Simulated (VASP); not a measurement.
Ba7Ti8AlO24 (a cell with a defect), 40 atoms in the cell. The cell holds a defect, 40 atoms: a = 8.012 Å, b = 8.012 Å, c = 8.012 Å, α = 90.00°, β = 90.00°, γ = 90.00°. 

```yaml
Program: VASP 6.6.1
Task: electric field gradients
Functional: PBE
Potentials_or_basis: VASP PAW PBE potentials, release 64 (Al, Ba_sv, Ti_sv, O)
Cutoff: 520 eV
k_mesh: 3 × 3 × 3
Occupations: fermi-dirac, width 0.01 eV
Spin: no spin polarisation
Dipole_correction: no
Charge: 1
Further_INCAR_settings: ALGO = Normal; EDIFF = 1e-08; NBANDS = 182; NELECT = 312.0
```

Potentials or basis: VASP PAW PBE potentials, release 64 (Al, Ba_sv, Ti_sv, O).

The run is started by

```console
$ cat potpaw_PBE.64/Al/POTCAR potpaw_PBE.64/Ba_sv/POTCAR potpaw_PBE.64/Ti_sv/POTCAR potpaw_PBE.64/O/POTCAR > POTCAR
$ mpirun -np 1 vasp_std > vasp.out
```

Hardware: 1 thread of Intel Xeon 8259CL, with other jobs on the host.

Question: Estimate the wall time of this run.

Answer: It took 36 min on 1 thread of Intel Xeon 8259CL (shared host), peak memory 0.67 GiB. Counts: scf iterations 22, k points 4.
